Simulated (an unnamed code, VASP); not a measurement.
**LuC: VASP beside the unnamed code**

```
Lu C
1.0
     0.00000    2.62916    2.62916
     2.62916    0.00000    2.62916
     2.62916    2.62916    0.00000
Lu C
1 1
Direct
  0.01521 0.01521 0.98479
  0.25000 0.25000 0.25000
```

Alike in both runs: task single point; functional r2SCAN; k mesh 12 × 12 × 12; occupations gaussian, width 0.05 eV; no spin polarisation.

```csv
,VASP,unnamed code
version,VASP 6.6.1,unnamed code
potentials or method,"VASP PAW PBE potentials, release 64 (Lu, C)","scalar-relativistic, plane waves, PAW"
plane-wave cutoff (eV),520,500
valence electrons in the cell,29,29
```

```tsv
	VASP	unnamed code	unnamed code less VASP
gap on the k mesh at the Fermi level (eV)	none	none	-
pressure (GPa)	1.3	0.3	-1.04
traceless stress, the component that is largest in VASP (GPa)	3.37	3.16	-0.205
rms of the force components (eV/Å)	0.420	0.405	-0.0147
```

VASP's potentials were made for PBE, not for r2SCAN. Atom by atom the forces differ by 0.015 eV/Å (rms over components). A gap of «none» marks a metal or a gap that the smearing closes. With one functional, cell and mesh, what is left measures potentials, basis and numerics.

Neither program's run includes spin-orbit coupling.

Cost of the runs:

- unnamed code: 29 s of wall time on 2 threads of an Arm Neoverse V2, started by `dft run input.yaml --threads 2 --pin off --max-ram 2662MiB --backend cpu --events-out ev --progress --plain --runs-dir out`.

Each time is that of a single run on a shared host, so it is rough. A run may also have computed things that aren't shown. The unnamed code was a development build.
